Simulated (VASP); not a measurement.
# CoO (I4/mmm) in VASP: single point with PBEsol

Aim: the single point of CoO with PBEsol.

Everything below comes from runs of VASP 6.6.1. Logs are shortened: lines on timing, memory, paths and dates and some standing lists are left out, and cuts for length are marked.

## (1) The cell of the first run

Symmetry: I4/mmm, No. 139, tetragonal system. The conventional cell has a = 2.924 Å, b = 2.924 Å, c = 4.263 Å, α = 90.00°, β = 90.00°, γ = 90.00°. Co (site symmetry 4/mmm) has 6 O at 2.07 to 2.13 Å within 2.7 Å. O (site symmetry 4/mmm) has 6 Co at 2.07 to 2.13 Å within 2.7 Å.

## (2) Single point, PBEsol, collinear spin, ferromagnetic start (strain -0.030 along x and y, +0.000 along z)

Contents of INCAR:

```
SYSTEM = CoO
ALGO = Normal ; EDIFF = 1E-6
ENCUT = 520 ; GGA = PS
ISIF = 2 ; ISMEAR = 0
ISPIN = 2 ; LASPH = .True.
LCHARG = .True. ; LELF = .True.
LMAXMIX = 4 ; LORBIT = 11
LREAL = .False. ; LVHAR = .True.
LWAVE = .False. ; MAGMOM = 2.74 0.37
NBANDS = 18 ; NELM = 150
PREC = Accurate ; SIGMA = 0.15
```

Contents of KPOINTS:

```
k-points
0
Gamma
  20 20 20
  0 0 0
```

Contents of POSCAR:

```
CoO
1.0
    0.0000000000      2.0675550000      2.1315000000
    2.0675550000      0.0000000000      2.1315000000
    2.0675550000      2.0675550000      0.0000000000
Co O
1 1
Direct
    0.0000000000      0.0000000000      0.0000000000
    0.5000000000      0.5000000000      0.5000000000
```

Potentials or basis: VASP PAW PBE potentials, release 64 (Co, O).

Run with:

```
> cat potpaw_PBE.64/Co/POTCAR potpaw_PBE.64/O/POTCAR > POTCAR
> mpirun -np 1 vasp_std > vasp.out
```

OUTCAR:

```text
SYSTEM = CoO
   EDIFF = 1E-6
   ENCUT = 520
   GGA = PS
   ISIF = 2
   ISMEAR = 0
   ISPIN = 2
   LASPH = .True.
   LORBIT = 11
   LREAL = .False.
   NELM = 150
   PREC = Accurate

 ion  position               nearest neighbor table
   1  0.000  0.000  0.000-   2 2.07   2 2.07   2 2.07   2 2.07   2 2.13   2 2.13
   2  0.500  0.500  0.500-   1 2.07   1 2.07   1 2.07   1 2.07   1 2.13   1 2.13

  LATTYP: Found a body centered tetragonal cell.
 ALAT       =     2.9239643220
 C/A-ratio  =     1.4579521262

  Lattice vectors:

 A1 = (  -2.0675550000,   0.0000000000,   2.1315000000)
 A2 = (   2.0675550000,   0.0000000000,   2.1315000000)
 A3 = (   0.0000000000,   2.0675550000,  -2.1315000000)

Analysis of symmetry for initial positions (statically):
=====================================================================
 Subroutine PRICEL returns:
 Original cell was already a primitive cell.

 Routine SETGRP: Setting up the symmetry group for a
 body centered tetragonal supercell.

 Subroutine GETGRP returns: Found 16 space group operations
 (whereof 16 operations were pure point group operations)
 out of a pool of 16 trial point group operations.

The static configuration has the point symmetry D_4h.

Analysis of symmetry for dynamics (positions and initial velocities):
=====================================================================
 Subroutine PRICEL returns:
 Original cell was already a primitive cell.

 Routine SETGRP: Setting up the symmetry group for a
 body centered tetragonal supercell.

 Subroutine GETGRP returns: Found 16 space group operations
 (whereof 16 operations were pure point group operations)
 out of a pool of 16 trial point group operations.

The dynamic configuration has the point symmetry D_4h.

Analysis of structural, dynamic, and magnetic symmetry:
=====================================================================
 Subroutine PRICEL returns:
 Original cell was already a primitive cell.

 Routine SETGRP: Setting up the symmetry group for a
 body centered tetragonal supercell.

 Subroutine GETGRP returns: Found 16 space group operations
 (whereof 16 operations were pure point group operations)
 out of a pool of 16 trial point group operations.

The overall configuration has the point symmetry D_4h.

 Subroutine INISYM returns: Found 16 space group operations
 (whereof 16 operations are pure point group operations),
 and found     1 'primitive' translations

----------------------------------------------------------------------------------------

                                     Primitive cell

  volume of cell :      18.2234

  direct lattice vectors                    reciprocal lattice vectors
     0.000000000  2.067555000  2.131500000    -0.241831535  0.241831535  0.234576589
     2.067555000  0.000000000  2.131500000     0.241831535 -0.241831535  0.234576589
     2.067555000  2.067555000  0.000000000     0.241831535  0.241831535 -0.234576589

  length of vectors
     2.969524529  2.969524529  2.923964322     0.414718168  0.414718168  0.414718168

  position of ions in fractional coordinates (direct lattice)
     0.000000000  0.000000000  0.000000000
     0.500000000  0.500000000  0.500000000

  ion indices of the primitive-cell ions
   primitive index   ion index
                 1           1
                 2           2

----------------------------------------------------------------------------------------

 KPOINTS: k-points

Automatic generation of k-mesh.
 Grid dimensions read from file:
 generate k-points for:   20   20   20

 Generating k-lattice:

  Cartesian coordinates                     Fractional coordinates (reciprocal lattice)
    -0.012091577  0.012091577  0.011728829     0.050000000 -0.000000000  0.000000000
     0.012091577 -0.012091577  0.011728829    -0.000000000  0.050000000  0.000000000
     0.012091577  0.012091577 -0.011728829     0.000000000  0.000000000  0.050000000

  Length of vectors
     0.020735908  0.020735908  0.020735908

  Shift w.r.t. Gamma in fractional coordinates (k-lattice)
     0.000000000  0.000000000  0.000000000

 Subroutine IBZKPT returns following result:
 ===========================================

 Found    641 irreducible k-points:

 Following reciprocal coordinates:
            Coordinates               Weight
  0.000000  0.000000  0.000000      1.000000
  0.050000  0.000000  0.000000      8.000000
  0.100000 -0.000000  0.000000      8.000000
  0.150000 -0.000000  0.000000      8.000000
  0.200000 -0.000000  0.000000      8.000000
  0.250000 -0.000000  0.000000      8.000000
[... 16 lines left out ...]
 -0.400000  0.050000  0.000000      8.000000
 -0.350000  0.050000  0.000000      8.000000
 [... further k-points ...]
   k-points           NKPTS =    641   k-points in BZ     NKDIM =    641   number of bands    NBANDS=     18
   number of dos      NEDOS =    301   number of ions     NIONS =      2
   total plane-waves  NPLWV =  13824
   dimension x,y,z NGX =    24 NGY =   24 NGZ =   24
   dimension x,y,z NGXF=    48 NGYF=   48 NGZF=   48
   ions per type =               1   1
   NGX,Y,Z   is equivalent  to a cutoff of  13.44, 13.44, 13.65 a.u.
   NGXF,Y,Z  is equivalent  to a cutoff of  26.87, 26.87, 27.29 a.u.
 SYSTEM =  CoO
   PREC   = accura    normal or accurate (medium, high low for compatibility)
   ISTART =      0    job   : 0-new  1-cont  2-samecut
   ICHARG =      2    charge: 1-file 2-atom 10-const
   ISPIN  =      2    spin polarized calculation?
   LNONCOLLINEAR =      F non collinear calculations
   LSORBIT =      F    spin-orbit coupling
   LASPH  =      T    aspherical Exc in radial PAW
   ENCUT  =  520.0 eV  38.22 Ry    6.18 a.u.   5.52  5.52  5.44*2*pi/ulx,y,z
   NELM   =    150;   NELMIN=  2; NELMDL= -5     # of ELM steps
   EDIFF  = 0.1E-05   stopping-criterion for ELM
   LREAL  =      F    real-space projection
[... 7 lines left out ...]
   TEBEG  =    0.0;   TEEND  =   0.0 temperature during run
   PSTRESS=    0.0 pullay stress
   NELECT =      15.0000    total number of electrons
   NUPDOWN=      -1.0000    fix difference up-down
   EMIN   =  10.00;   EMAX   =-10.00  energy-range for DOS
   EFERMI =   0.00;   METHOD = LEGACY
   ISMEAR =     0;   SIGMA  =   0.15  broadening in eV -4-tet -1-fermi 0-gaus
   EFERMI_NEDOS =   21; number of points for ismear=-14 and -15
   IALGO  =     38    algorithm
   IMIX   =      4    mixing-type and parameters
     AMIX     =   0.40;   BMIX     =  1.00
     AMIX_MAG =   1.60;   BMIX_MAG =  1.00
  volume/ion in A,a.u.               =       9.11        61.49
  Fermi-wavevector in a.u.,A,eV,Ry     =   1.534248  2.899307 32.026963  2.353915
  Thomas-Fermi vector in A             =   2.641202
   LORBIT       =     11    0 simple, 1 ext, 2 COOP (PROOUT), +10 PAW based schemes
   GGA     = PS    functional components
   LHFCALC =     F    Hartree Fock is set to
   AEXX    =    0.0000 exact exchange contribution
   IVDW    =     0    specifies the selected vdW correction
   LEPSILON=     F    determine dielectric tensor
   LRPA    =     F    only Hartree local field effects (RPA)
 spin polarized calculation
 Gauss-broadening in eV      SIGMA  =   0.15
  energy-cutoff  :      520.00
  volume of cell :       18.22
 maximum number of plane-waves:       531
 NGX is ok and might be reduce to    24

 number of electron      14.9999998 magnetization       2.7231937

 Free energy of the ion-electron system (eV)
  ---------------------------------------------------
  ext. energy  EPLUGINS =         0.00000000
  ---------------------------------------------------
  free energy    TOTEN  =       -14.00934873 eV

  energy without entropy =      -13.96273184  energy(sigma->0) =      -13.98604028

 E-fermi :   8.6742     XC(G=0): -13.0012

 val. band max:        8.6741652954   @ k =  -0.2500   0.0500   0.2500
 cond. band min:       8.6752147565   @ k =   0.4500   0.0500   0.2500
 fundamental gap:      0.0010494611
 Fermi energy:         8.6742273360

 spin component 1

 k-point     1 :       0.0000    0.0000    0.0000
  band No.  band energies     occupation
      1     -12.1369      1.00000
      2       5.1368      1.00000
      3       5.1368      1.00000
      4       5.2186      1.00000
      5       5.3889      1.00000
      6       5.4191      1.00000
[... 10 lines left out ...]
     17      31.4284      0.00000
     18      33.5176      0.00000
[... 463 lines left out ...]
 k-point    24 :      -0.3500    0.0500    0.0000
  band No.  band energies     occupation
      1     -10.9700      1.00000
      2       0.4973      1.00000
      3       2.3781      1.00000
      4       2.5748      1.00000
      5       6.2273      1.00000
      6       6.2319      1.00000
[... 10 lines left out ...]
     17      36.0114      0.00000
     18      38.1165      0.00000

 [... further k-points ...]

 spin component 2

 k-point     1 :       0.0000    0.0000    0.0000
  band No.  band energies     occupation
      1     -11.6681      1.00000
      2       5.6512      1.00000
      3       5.6512      1.00000
      4       5.7883      1.00000
      5       7.3212      1.00000
      6       7.4837      1.00000
[... 10 lines left out ...]
     17      32.3358      0.00000
     18      34.3461      0.00000
[... 463 lines left out ...]
 k-point    24 :      -0.3500    0.0500    0.0000
  band No.  band energies     occupation
      1     -10.4737      1.00000
      2       1.0561      1.00000
      3       3.6122      1.00000
      4       3.7387      1.00000
      5       8.2701      0.99993
      6       8.3954      0.99572
[... 10 lines left out ...]
     17      36.4077      0.00000
     18      38.6464      0.00000

 [... further k-points ...]

------------------------ aborting loop because EDIFF is reached ----------------------------------------

  FORCE on cell =-STRESS in cart. coord.  units (eV):
  Direction    XX          YY          ZZ          XY          YZ          ZX
  --------------------------------------------------------------------------------------
  -------------------------------------------------------------------------------------
  Total       -0.1474046     -0.1474046     -0.2883737      0.0000000      0.0000000      0.0000000
  in kB      -12.9596157    -12.9596157    -25.3534342      0.0000000      0.0000000      0.0000000
  external PRESSURE =     -17.0908885 kB  Pullay stress =       0.0000000 kB

 VOLUME and BASIS-vectors are now :
 -----------------------------------------------------------------------------
  energy-cutoff  :      520.00
  volume of cell :       18.22
      direct lattice vectors                 reciprocal lattice vectors
     0.000000000  2.067555000  2.131500000    -0.241831535  0.241831535  0.234576589
     2.067555000  0.000000000  2.131500000     0.241831535 -0.241831535  0.234576589
     2.067555000  2.067555000  0.000000000     0.241831535  0.241831535 -0.234576589

 POSITION                                       TOTAL-FORCE (eV/Angst)
 -----------------------------------------------------------------------------------
      0.00000      0.00000      0.00000         0.000000     -0.000000      0.000000
      2.06756      2.06756      2.13150        -0.000000      0.000000     -0.000000
 -----------------------------------------------------------------------------------
    total drift:                                0.000000     -0.000000     -0.000000

  FREE ENERGIE OF THE ION-ELECTRON SYSTEM (eV)
  ---------------------------------------------------
  free  energy   TOTEN  =       -14.0093487318 eV

  energy  without entropy=      -13.9627318365  energy(sigma->0) =      -13.98604028

 total charge

# of ion       s       p       d       tot
------------------------------------------
    1        0.314   0.402   7.205   7.921
    2        1.552   3.422   0.000   4.974
--------------------------------------------------
tot          1.866   3.824   7.205  12.895

 magnetization (x)

# of ion       s       p       d       tot
------------------------------------------
    1        0.021   0.019   2.369   2.408
    2        0.030   0.238   0.000   0.269
--------------------------------------------------
tot          0.051   0.257   2.369   2.677
```

It took 4.9 min on 1 thread of AMD EPYC 9R45 (Zen 5), shared host; peak memory 0.39 GiB.

What came out:

```yaml
Free_energy: -14.0093 eV
Pressure: -1.7 GPa
Net_moment: 2.72 μB per cell
Site_moments: Co +2.41; O +0.27 μB
Valence_electrons_inside_the_program's_atomic_spheres: Co 7.92; O 4.97
```

Levels at points of the mesh, in eV from the Fermi level:
Spin up:
| k point | band 6 | band 7 | band 8 | band 9 | band 10 | band 11 | band 12 | band 13 |
| --- | --- | --- | --- | --- | --- | --- | --- | --- |
| (0.00, 0.00, 0.00) | -3.26 | -3.22 | -3.06 | -3.06 | 1.18 | 16.75 | 18.36 | 18.43 |
| (0.50, 0.00, 0.00) | -2.27 | -1.73 | 0.16 | 0.39 | 4.97 | 9.74 | 13.28 | 13.99 |
| (0.50, 0.50, 0.00) | -2.87 | -2.22 | -1.95 | -1.95 | 6.13 | 9.72 | 12.01 | 16.48 |
| (0.50, 0.00, 0.50) | -2.81 | -2.19 | -2.01 | -1.98 | 6.12 | 10.11 | 11.64 | 15.83 |
Spin down:
| k point | band 2 | band 3 | band 4 | band 5 | band 6 | band 7 | band 8 | band 9 | band 10 | band 11 |
| --- | --- | --- | --- | --- | --- | --- | --- | --- | --- | --- |
| (0.00, 0.00, 0.00) | -3.02 | -3.02 | -2.89 | -1.35 | -1.19 | -1.19 | -0.28 | -0.26 | 1.72 | 16.71 |
| (0.50, 0.00, 0.00) | -8.29 | -5.26 | -5.18 | -0.18 | -0.11 | 0.18 | 2.56 | 2.76 | 5.26 | 10.49 |
| (0.50, 0.50, 0.00) | -7.07 | -4.24 | -4.24 | -2.54 | 0.15 | 0.15 | 0.20 | 0.88 | 6.93 | 10.21 |
| (0.50, 0.00, 0.50) | -7.02 | -4.47 | -4.21 | -2.53 | 0.11 | 0.18 | 0.31 | 0.86 | 6.91 | 10.55 |

Caveat: the cell differs from its parent crystal (strain -0.030 along x and y, +0.000 along z); the PAW data sets were made with another functional, which shifts forces and pressure a little; a cell with one magnetic atom can't hold antiferromagnetic order, which such compounds often take; semilocal functionals often make such compounds metallic where correlation or magnetic order opens a gap, which also shifts bond lengths.
